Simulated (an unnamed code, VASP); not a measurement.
# Two plane-wave programs on HfO2

The input INCAR:

```
PREC     = Accurate       # precision mode
ENCUT    = 520            # plane-wave cutoff, eV
EDIFF    = 1E-6           # SCF threshold, eV
ISMEAR   = 0              # smearing method
SIGMA    = 0.05           # smearing width, eV
LREAL    = F              # projectors in reciprocal space
LASPH    = T              # aspherical terms in the spheres
NELM     = 60             # most SCF steps
ALGO     = Normal         # electronic algorithm
ISIF     = 2              # what is computed and relaxed
LWAVE    = F              # write WAVECAR
LCHARG   = F              # write CHGCAR
GGA      = PE             # functional
NBANDS   = 31             # bands
```

File KPOINTS:

```
Automatic mesh
0
Gamma
  6 6 4
```

Contents of POSCAR:

```
HfO2
1.0
    3.6043048131      0.0000000000      0.0000000000
    0.0000000000      3.6043048131      0.0000000000
    0.0000000000      0.0000000000      5.2639671549
Hf O
2 4
Direct
    0.5000000000      0.5000000000      0.4145131444
    0.0000000000      0.0000000000      0.0000000000
    0.0000000000      0.5000000000      0.6932521152
    0.5000000000      0.0000000000      0.8067478848
    0.5000000000      0.0000000000      0.3067478848
    0.0000000000      0.5000000000      0.1932521152
```

Input for the unnamed code:

```yaml
crystal:
  lattice:
    - [3.6043048131, 0.0, 0.0]
    - [0.0, 3.6043048131, 0.0]
    - [0.0, 0.0, 5.2639671549]
  atoms:
    - { symbol: Hf, position: [0.5, 0.5, 0.4145131444] }
    - { symbol: Hf, position: [0.0, 0.0, 0.0] }
    - { symbol: O, position: [0.0, 0.5, 0.6932521152] }
    - { symbol: O, position: [0.5, 0.0, 0.8067478848] }
    - { symbol: O, position: [0.5, 0.0, 0.3067478848] }
    - { symbol: O, position: [0.0, 0.5, 0.1932521152] }
basis:
  ecutwfc: 420
kpoints:
  mp_grid: { grid: [6, 6, 4] }
hamiltonian:
  xc: pbe
scf:
  occupations: { method: gaussian, width: 0.05 }
output:
  forces: true
  stress: true
  eigenvalues: true
```

Alike in both runs: task single point; functional PBE; k mesh 6 × 6 × 4; occupations gaussian, width 0.05 eV; no spin polarisation.

|  | VASP | unnamed code |
| --- | --- | --- |
| version | VASP 6.6.1 | unnamed code |
| potentials or method | VASP PAW PBE potentials, release 64 (Hf_pv, O) | scalar-relativistic, plane waves, PAW |
| plane-wave cutoff (eV) | 520 | 420 |
| valence electrons in the cell | 44 | 76 |

|  | VASP | unnamed code | unnamed code less VASP |
| --- | --- | --- | --- |
| gap on the k mesh at the Fermi level (eV) | 2.50 | 2.55 | +0.050 |
| least direct gap on the mesh (eV) | 2.55 | 2.60 | +0.050 |
| pressure (GPa) | 8.2 | 11.1 | +2.97 |
| traceless stress, the component that is largest in VASP (GPa) | 27.01 | 27.22 | +0.211 |
| rms of the force components (eV/Å) | 2.647 | 2.666 | +0.0196 |

Atom by atom the forces differ by 0.038 eV/Å (rms over components). VASP's potentials hold 44 valence electrons a cell and the unnamed code's 76, so a difference there can come from the potentials and not from the codes.

Spin-orbit coupling is off throughout.

How long it took:

|  | unnamed code | VASP |
| --- | --- | --- |
| wall time | 7 s | not given |
| run on | 2 threads | 1 core |
| processor | Intel Xeon Platinum 8488C (Sapphire Rapids) | Intel Xeon 8259CL |
| launch command | `dft run input.yaml --threads 2 --pin off --max-ram 5120MiB --backend cpu --events-out ev --progress --plain --runs-dir out` | `mpirun -np 1 vasp_std > vasp.out` |

Each run was timed once on a shared host, so it is rough. A time includes anything else that the run computed. The unnamed code was a development build. These times show the scale of the cost.
